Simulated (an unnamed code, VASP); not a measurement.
**One calculation of K, two programs**

The input POSCAR:

```
K
1.0
    3.6722889470      0.0000000000      0.0000000000
   -1.8361444735      3.1802955182      0.0000000000
    0.0000000000      0.0000000000      6.0042301204
K
2
Direct
    0.3333333333      0.6666666667      0.2500000000
    0.6666666667      0.3333333333      0.7500000000
```

INCAR.step1

```
SYSTEM = K
ALGO     = Normal         ! electronic algorithm
EDIFF    = 1E-4           ! SCF threshold, eV
ENCUT    = 600            ! plane-wave cutoff, eV
GGA      = PE             ! functional
ISMEAR   = 0              ! smearing method
LASPH    = .TRUE.         ! aspherical terms in the spheres
LCHARG   = .FALSE.        ! write CHGCAR
LREAL    = .FALSE.        ! projectors in reciprocal space
LWAVE    = .TRUE.         ! write WAVECAR
NELM     = 80             ! most SCF steps
PREC     = Accurate       ! precision mode
SIGMA    = 0.1            ! smearing width, eV
```

File INCAR.step2:

```
SYSTEM = K
ALGO     = Normal         ! electronic algorithm
EDIFF    = 1E-6           ! SCF threshold, eV
EDIFFG   = -0.05          ! ionic threshold
ENCUT    = 600            ! plane-wave cutoff, eV
IBRION   = 2              ! ionic algorithm
ISIF     = 3              ! what is computed and relaxed
ISMEAR   = 0              ! smearing method
ISTART   = 1            
LASPH    = .TRUE.         ! aspherical terms in the spheres
LCHARG   = .FALSE.        ! write CHGCAR
LMIXTAU  = .TRUE.       
LREAL    = .FALSE.        ! projectors in reciprocal space
LWAVE    = .FALSE.        ! write WAVECAR
METAGGA  = R2SCAN         ! meta-GGA
NELM     = 80             ! most SCF steps
NSW      = 80             ! ionic steps
PREC     = Accurate       ! precision mode
SIGMA    = 0.1            ! smearing width, eV
```

The input KPOINTS:

```
k-points
0
G
  6 6 4
  0 0 0
```

Input for the unnamed code:

```yaml
crystal:
  lattice:
    - [3.672288947, 0.0, 0.0]
    - [-1.8361444735, 3.1802955182, 0.0]
    - [0.0, 0.0, 6.0042301204]
  atoms:
    - { symbol: K, position: [0.3333333333, 0.6666666667, 0.25] }
    - { symbol: K, position: [0.6666666667, 0.3333333333, 0.75] }
basis:
  ecutwfc: 500
kpoints:
  mp_grid: { grid: [6, 6, 4] }
hamiltonian:
  xc: r2scan
scf:
  occupations: { method: gaussian, width: 0.1 }
output:
  forces: true
  stress: true
  eigenvalues: true
relax:
  adjacent_minimum: "off"
  f_tol: 0.05
  max_steps: 60
  cell: { stress_tol: 0.5 }
```

Alike in both runs: task relaxation of cell and atoms; functional r2SCAN; k mesh 6 × 6 × 4; occupations gaussian, width 0.1 eV; no spin polarisation.

```csv
,VASP,unnamed code
version,VASP 6.6.1,unnamed code
potentials or method,"VASP PAW PBE potentials, release 64 (K_sv)","scalar-relativistic, plane waves, PAW"
plane-wave cutoff (eV),600,500
valence electrons in the cell,18,18
```

VASP gave:

* gap on the k mesh at the Fermi level, each at its own relaxed structure (eV): none
* relaxed volume (Å³/atom): 75.56
* relaxed length of the cell vector where the two differ most in proportion (Å): 7.673

Question: Which values does the unnamed code return?

Answer: gap on the k mesh at the Fermi level, each at its own relaxed structure (eV): none; relaxed volume (Å³/atom): 71.81; relaxed length of the cell vector where the two differ most in proportion (Å): 7.510.

VASP's potentials were made for PBE, not for r2SCAN. A gap of «none» marks a metal or a gap that the smearing closes.

Noted on VASP's run: the volume moved by over 15 %.

Time and hardware:

- unnamed code: 64 s of wall time on 1 thread of an Intel Xeon at 2.5 GHz (Skylake/Cascade Lake), started by `dft run input.yaml --threads 1 --pin off --max-ram 2560MiB --backend cpu --events-out ev --progress --plain --runs-dir out`.

Each time is that of a single run on a shared host, so it is rough. The unnamed code's time covers its whole relaxation, of 8 steps. The unnamed code was a development build.
